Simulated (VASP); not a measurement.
# S (Im-3m) in VASP: relaxation of cell and atoms with PBEsol

Aim: the relaxation of cell and atoms of S with PBEsol.

Everything below comes from runs of VASP 6.6.1. Logs are shortened: lines on timing, memory, paths and dates and some standing lists are left out, and cuts for length are marked.

### Step 1. The cell of the first run

The structure is cubic, space group Im-3m (No. 229). The conventional cell has a = 2.467 Å, b = 2.467 Å, c = 2.467 Å, α = 90.00°, β = 90.00°, γ = 90.00°. Within 2.8 Å of S (site symmetry m-3m) lie 14 S at 2.14 to 2.47 Å.

This isn't the form of S at room conditions, which is orthorhombic, of S8 rings.

### Step 2. Relaxation of cell and atoms, PBEsol, target pressure 250 GPa, at which the enthalpy is minimised

The input, INCAR:

```
PREC     = Accurate       # precision mode
ENCUT    = 500            # plane-wave cutoff, eV
EDIFF    = 1E-7           # SCF threshold, eV
ISMEAR   = -1             # smearing method
SIGMA    = 0.08           # smearing width, eV
LREAL    = False          # projectors in reciprocal space
LASPH    = True           # aspherical terms in the spheres
NELM     = 120            # most SCF steps
ALGO     = Normal         # electronic algorithm
ISIF     = 3              # what is computed and relaxed
LWAVE    = False          # write WAVECAR
LCHARG   = False          # write CHGCAR
GGA      = PS             # functional
IBRION   = 2              # ionic algorithm
NSW      = 60             # ionic steps
EDIFFG   = -0.005         # ionic threshold
PSTRESS  = 2500.0       
GGA_COMPAT= False        
NELMIN   = 4
```

The input, KPOINTS:

```
Automatic mesh
0
Gamma
  21 21 21
```

The input, POSCAR:

```
S
1.0
   -1.2335628722      1.2335628722      1.2335628722
    1.2335628722     -1.2335628722      1.2335628722
    1.2335628722      1.2335628722     -1.2335628722
S
1
Direct
    0.0000000000      0.0000000000      0.0000000000
```

Potentials or basis: VASP PAW PBE potentials, release 64 (S).

The run is started by

```bash
> cat potpaw_PBE.64/S/POTCAR > POTCAR
> mpirun -np 1 vasp_std > vasp.out
```

OUTCAR:

```text
PREC = Accurate
   ENCUT = 500
   EDIFF = 1E-7
   ISMEAR = -1
   LREAL = False
   LASPH = True
   NELM = 120
   ISIF = 3
   GGA = PS
   IBRION = 2
   NSW = 60
   EDIFFG = -0.005
   PSTRESS = 2500.0
   NELMIN = 4

 ion  position               nearest neighbor table
   1  0.000  0.000  0.000-

  LATTYP: Found a body centered cubic cell.
 ALAT       =     2.4671257444

  Lattice vectors:

 A1 = (  -1.2335628722,   1.2335628722,   1.2335628722)
 A2 = (   1.2335628722,  -1.2335628722,   1.2335628722)
 A3 = (   1.2335628722,   1.2335628722,  -1.2335628722)

Analysis of symmetry for initial positions (statically):
=====================================================================
 Subroutine PRICEL returns:
 Original cell was already a primitive cell.

 Routine SETGRP: Setting up the symmetry group for a
 body centered cubic supercell.

 Subroutine GETGRP returns: Found 48 space group operations
 (whereof 48 operations were pure point group operations)
 out of a pool of 48 trial point group operations.

The static configuration has the point symmetry O_h .

Analysis of symmetry for dynamics (positions and initial velocities):
=====================================================================
 Subroutine PRICEL returns:
 Original cell was already a primitive cell.

 Routine SETGRP: Setting up the symmetry group for a
 body centered cubic supercell.

 Subroutine GETGRP returns: Found 48 space group operations
 (whereof 48 operations were pure point group operations)
 out of a pool of 48 trial point group operations.

The dynamic configuration has the point symmetry O_h .

 Subroutine INISYM returns: Found 48 space group operations
 (whereof 48 operations are pure point group operations),
 and found     1 'primitive' translations

----------------------------------------------------------------------------------------

                                     Primitive cell

  volume of cell :       7.5083

  direct lattice vectors                    reciprocal lattice vectors
    -1.233562872  1.233562872  1.233562872     0.000000000  0.405329968  0.405329968
     1.233562872 -1.233562872  1.233562872     0.405329968  0.000000000  0.405329968
     1.233562872  1.233562872 -1.233562872     0.405329968  0.405329968  0.000000000

  length of vectors
     2.136593569  2.136593569  2.136593569     0.573223139  0.573223139  0.573223139

  position of ions in fractional coordinates (direct lattice)
     0.000000000  0.000000000  0.000000000

  ion indices of the primitive-cell ions
   primitive index   ion index
                 1           1

----------------------------------------------------------------------------------------

 KPOINTS: Automatic mesh

Automatic generation of k-mesh.
 Grid dimensions read from file:
 generate k-points for:   21   21   21

 Generating k-lattice:

  Cartesian coordinates                     Fractional coordinates (reciprocal lattice)
     0.000000000  0.019301427  0.019301427     0.047619048  0.000000000  0.000000000
     0.019301427  0.000000000  0.019301427     0.000000000  0.047619048  0.000000000
     0.019301427  0.019301427  0.000000000     0.000000000  0.000000000  0.047619048

  Length of vectors
     0.027296340  0.027296340  0.027296340

  Shift w.r.t. Gamma in fractional coordinates (k-lattice)
     0.000000000  0.000000000  0.000000000

 Subroutine IBZKPT returns following result:
 ===========================================

 Found    286 irreducible k-points:

 Following reciprocal coordinates:
            Coordinates               Weight
  0.000000  0.000000  0.000000      1.000000
  0.047619  0.000000  0.000000     12.000000
  0.095238  0.000000  0.000000     12.000000
  0.142857  0.000000  0.000000     12.000000
  0.190476  0.000000  0.000000     12.000000
  0.238095  0.000000  0.000000     12.000000
[... 16 lines left out ...]
  0.142857  0.095238 -0.000000     48.000000
  0.190476  0.095238  0.000000     48.000000
 [... further k-points ...]
   k-points           NKPTS =    286   k-points in BZ     NKDIM =    286   number of bands    NBANDS=      7
   number of dos      NEDOS =    301   number of ions     NIONS =      1
   total plane-waves  NPLWV =   4096
   dimension x,y,z NGX =    16 NGY =   16 NGZ =   16
   dimension x,y,z NGXF=    32 NGYF=   32 NGZF=   32
   ions per type =               1
   NGX,Y,Z   is equivalent  to a cutoff of  12.45, 12.45, 12.45 a.u.
   NGXF,Y,Z  is equivalent  to a cutoff of  24.90, 24.90, 24.90 a.u.
 SYSTEM =  unknown system
   PREC   = accura    normal or accurate (medium, high low for compatibility)
   ISTART =      0    job   : 0-new  1-cont  2-samecut
   ICHARG =      2    charge: 1-file 2-atom 10-const
   ISPIN  =      1    spin polarized calculation?
   LNONCOLLINEAR =      F non collinear calculations
   LSORBIT =      F    spin-orbit coupling
   LASPH  =      T    aspherical Exc in radial PAW
   ENCUT  =  500.0 eV  36.75 Ry    6.06 a.u.   3.90  3.90  3.90*2*pi/ulx,y,z
   NELM   =    120;   NELMIN=  4; NELMDL= -5     # of ELM steps
   EDIFF  = 0.1E-06   stopping-criterion for ELM
   LREAL  =      F    real-space projection
   EDIFFG = -.5E-02   stopping-criterion for IOM
   NSW    =     60    number of steps for IOM
   IBRION =      2    ionic relax: 0-MD 1-quasi-New 2-CG
   NFREE  =      1    steps in history (QN), initial steepest desc. (CG)
   ISIF   =      3    stress and relaxation
   ISYM   =      2    0-nonsym 1-usesym 2-fastsym
   POTIM  = 0.5000    time-step for ionic-motion
   TEBEG  =    0.0;   TEEND  =   0.0 temperature during run
   PSTRESS= 2500.0 pullay stress
   NELECT =       6.0000    total number of electrons
   NUPDOWN=      -1.0000    fix difference up-down
   EMIN   =  10.00;   EMAX   =-10.00  energy-range for DOS
   EFERMI =   0.00;   METHOD = LEGACY
   ISMEAR =    -1;   SIGMA  =   0.08  broadening in eV -4-tet -1-fermi 0-gaus
   EFERMI_NEDOS =   21; number of points for ismear=-14 and -15
   IALGO  =     38    algorithm
   IMIX   =      4    mixing-type and parameters
     AMIX     =   0.40;   BMIX     =  1.00
     AMIX_MAG =   1.60;   BMIX_MAG =  1.00
  volume/ion in A,a.u.               =       7.51        50.67
  Fermi-wavevector in a.u.,A,eV,Ry     =   1.519185  2.870843 31.401194  2.307923
  Thomas-Fermi vector in A             =   2.628205
   LORBIT       =      0    0 simple, 1 ext, 2 COOP (PROOUT), +10 PAW based schemes
   GGA     = PS    functional components
   LHFCALC =     F    Hartree Fock is set to
   AEXX    =    0.0000 exact exchange contribution
   IVDW    =     0    specifies the selected vdW correction
   LEPSILON=     F    determine dielectric tensor
   LRPA    =     F    only Hartree local field effects (RPA)
 conjugate gradient relaxation of ions
 non-spin polarized calculation
  energy-cutoff  :      500.00
  volume of cell :        7.51
 maximum number of plane-waves:       202
   NGX =  7   NGY =  7   NGZ =  7

--------------------------------------- Ionic step        1  -------------------------------------------

 number of electron       6.0000002 magnetization

 Free energy of the ion-electron system (eV)
  ---------------------------------------------------
  ext. energy  EPLUGINS =         0.00000000
  ---------------------------------------------------
  free energy    TOTEN  =        -0.16198263 eV

  energy without entropy =       -0.15507383  energy(sigma->0) =       -0.15852823

------------------------ aborting loop because EDIFF is reached ----------------------------------------

  FORCE on cell =-STRESS in cart. coord.  units (eV):
  Direction    XX          YY          ZZ          XY          YZ          ZX
  --------------------------------------------------------------------------------------
  -------------------------------------------------------------------------------------
  Total       11.4638939     11.4638939     11.4638939      0.0000000      0.0000000      0.0000000
  in kB     2446.2389612   2446.2389612   2446.2389612      0.0000000      0.0000000      0.0000000
  external PRESSURE =     -53.7610388 kB  Pullay stress =    2500.0000000 kB
[... 59 lines left out ...]
  enthalpy is  TOTEN    =        11.5697376450 eV   P V=       11.2938118218

--------------------------------------- Ionic step        3  -------------------------------------------

 number of electron       6.0000002 magnetization

 Free energy of the ion-electron system (eV)
  ---------------------------------------------------
  ext. energy  EPLUGINS =         0.00000000
  ---------------------------------------------------
  free energy    TOTEN  =        -0.08416316 eV

  energy without entropy =       -0.07745562  energy(sigma->0) =       -0.08080939

 E-fermi :  22.7380     XC(G=0): -15.0230

 val. band max:       22.7244765762   @ k =  -0.4762   0.4762   0.3810
 cond. band min:      22.8049483023   @ k =  -0.4286   0.4762   0.2381
 fundamental gap:      0.0804717260
 Fermi energy:        22.7380221434

 k-point     1 :       0.0000    0.0000    0.0000
  band No.  band energies     occupation
      1      -5.3639      2.00000
      2      32.5466      0.00000
      3      32.5466      0.00000
      4      32.5466      0.00000
      5      35.3525      0.00000
      6      35.3525      0.00000
      7      35.3525      0.00000
[... 221 lines left out ...]
 k-point    24 :       0.1905    0.0952    0.0000
  band No.  band energies     occupation
      1      -2.4207      2.00000
      2      20.4969      2.00000
      3      24.1097      0.00000
      4      27.9657      0.00000
      5      33.5426      0.00000
      6      35.9143      0.00000
      7      39.9667      0.00000

 [... further k-points ...]

------------------------ aborting loop because EDIFF is reached ----------------------------------------

  FORCE on cell =-STRESS in cart. coord.  units (eV):
  Direction    XX          YY          ZZ          XY          YZ          ZX
  --------------------------------------------------------------------------------------
  -------------------------------------------------------------------------------------
  Total       11.6330319     11.6330319     11.6330319     -0.0000000     -0.0000000     -0.0000000
  in kB     2499.1150071   2499.1150071   2499.1150071     -0.0000000     -0.0000000     -0.0000000
  external PRESSURE =      -0.8849929 kB  Pullay stress =    2500.0000000 kB
[... 16 lines left out ...]
  FREE ENERGIE OF THE ION-ELECTRON SYSTEM (eV)
  ---------------------------------------------------
  free  energy   TOTEN  =        -0.0841631635 eV

  energy  without entropy=       -0.0774556175  energy(sigma->0) =       -0.08080939

  enthalpy is  TOTEN    =        11.5529882822 eV   P V=       11.6371514457

 reached required accuracy - stopping structural energy minimisation
```

Wall time 14 s (1 thread of Intel Xeon (Emerald Rapids), shared host); peak memory 0.12 GiB.

Results:

```yaml
Free_energy: -0.0842 eV
Relaxed_volume: 7.46 Å³/atom
Relaxed_cell: a = 2.132 Å, b = 2.132 Å, c = 2.132 Å, α = 109.47°, β = 109.47°, γ = 109.47°
Space_group_after_relaxing_to_0.1_Å: Im-3m (No. 229)
Energy_change_on_relaxing_the_run_minimises_the_enthalpy: +77.8 meV/atom
Ionic_steps: 3
Pressure_after_relaxing: 249.9 GPa
Band_gap_on_the_k_mesh: zero (bands 3 and 4 overlap by 20.25 eV)
```

Step by step:
```
step  energy change (eV)  largest force (eV/Å)  pressure (GPa)  volume (Å³)
   1              0.0000                0.0000          244.62         7.51
   2              0.4379                0.0000          275.02         7.24
   3              0.0778                0.0000          249.91         7.46
```

Final structure:
```xyz
1
Lattice="-1.2308 1.2308 1.2308 1.2308 -1.2308 1.2308 1.2308 1.2308 -1.2308" Properties=species:S:1:pos:R:3 pbc="T T T"
S     0.0000    0.0000    0.0000
```

Caveat: the cell is relaxed towards a set pressure, so the run minimises the enthalpy, not the energy; the PAW data sets were made with another functional, which shifts forces and pressure a little.

The gap in the log of VASP goes by the Fermi energy; the results here count the filled bands.